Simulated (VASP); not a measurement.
# Al4NiPd3: relaxation of cell and atoms with PBE

Crystal: Al4NiPd3.

```
Al Ni Pd
1.0
     4.28574    0.00000    0.00000
     0.00000    4.28574    0.00000
     0.00000    0.00000    6.09552
Al Ni Pd
4 1 3
Direct
  0.50000 0.00000 0.76016
  0.00000 0.50000 0.76016
  0.50000 0.00000 0.23984
  0.00000 0.50000 0.23984
  0.50000 0.50000 0.00000
  0.00000 0.00000 0.00000
  0.00000 0.00000 0.50000
  0.50000 0.50000 0.50000
```

| Property | Result |
| --- | --- |
| Program | VASP 6.6.1 |
| Task | relaxation of cell and atoms |
| Functional | PBE |
| Potentials or basis | VASP PAW PBE potentials, release 64 (Al, Ni, Pd) |
| Cutoff | 600 eV |
| k mesh | 10 × 10 × 6 |
| Occupations | gaussian, width 0.1 eV |
| Spin | no spin polarisation |
| Dipole correction | no |
| Further INCAR settings | ALGO = Normal; EDIFF = 1e-07; IBRION = 2; EDIFFG = -0.01; NSW = 100; ISIF = 3 |

The relaxed volume is 13.99 Å³/atom, the relaxed cell is a = 4.280 Å, b = 4.280 Å, c = 6.111 Å, α = 90.00°, β = 90.00°, γ = 90.00° and the space group after relaxing (to 0.1 Å) is P4/mmm (No. 123). The energy gained by relaxing is 0.2 meV/atom, the ionic steps are 5 and the pressure after relaxing is 0.0 GPa. The largest force after relaxing is 0.008 eV/Å. The band gap on the k mesh is zero (bands 26 and 27 overlap by 3.14 eV).

Forces in eV/Å, atoms in the order of the input:
```
Al   0.000  0.000  0.008
Al   0.000  0.000  0.008
Al   0.000  0.000 -0.008
Al   0.000  0.000 -0.008
Ni   0.000  0.000  0.000
Pd   0.000  0.000  0.000
Pd   0.000  0.000  0.000
Pd   0.000  0.000  0.000
```

Stress tensor (GPa, compression positive):
```
-0.08  0.00  0.00
 0.00 -0.08  0.00
 0.00  0.00  0.07
```

The path:
```tsv
step	energy change (eV)	largest force (eV/Å)	pressure (GPa)	volume (Å³)
1	0.0000	0.0752	-0.08	111.96
2	-0.0011	0.0336	0.08	111.85
3	-0.0014	0.0002	0.20	111.76
4	-0.0014	0.0141	-0.20	112.05
5	-0.0015	0.0080	-0.03	111.93
```

Final structure:
```
CELL_PARAMETERS angstrom
4.27962 0.00000 0.00000
0.00000 4.27962 0.00000
0.00000 0.00000 6.11112
ATOMIC_POSITIONS crystal
Al 0.50000 0.00000 0.75898
Al 0.00000 0.50000 0.75898
Al 0.50000 0.00000 0.24102
Al 0.00000 0.50000 0.24102
Ni 0.50000 0.50000 0.00000
Pd 0.00000 0.00000 0.00000
Pd 0.00000 0.00000 0.50000
Pd 0.50000 0.50000 0.50000
```

Levels at points of the mesh, in eV from the Fermi level:
| k point | band 22 | band 23 | band 24 | band 25 | band 26 | band 27 | band 28 | band 29 | band 30 | band 31 |
| --- | --- | --- | --- | --- | --- | --- | --- | --- | --- | --- |
| (0.00, 0.00, 0.00) | -1.70 | -1.56 | -1.16 | -0.87 | 1.61 | 1.96 | 2.29 | 2.33 | 2.33 | 2.48 |
| (0.50, 0.00, 0.00) | -1.94 | -1.68 | -1.21 | -0.87 | -0.67 | 1.00 | 1.16 | 2.29 | 2.90 | 4.70 |
| (0.50, 0.50, 0.00) | -1.94 | -1.80 | -1.80 | -1.69 | -1.32 | -0.92 | -0.74 | 1.81 | 2.02 | 2.46 |
| (0.00, 0.00, 0.50) | -1.17 | -0.46 | -0.46 | 0.02 | 0.02 | 0.48 | 0.80 | 1.76 | 1.98 | 2.45 |
| (0.50, 0.00, 0.50) | -2.14 | -2.07 | -1.90 | 2.00 | 2.20 | 2.38 | 2.52 | 2.56 | 2.60 | 2.61 |
| (0.50, 0.50, 0.50) | -1.94 | -1.82 | -1.82 | -0.97 | -0.95 | -0.94 | -0.76 | 4.39 | 4.39 | 4.40 |

Wall time 36 min on 1 thread of Oxide Virtual Turin-like Processor, on a shared host, peak memory 0.47 GiB.

Spin polarisation is off, so any magnetic state and its effect on volume and gap are missing.
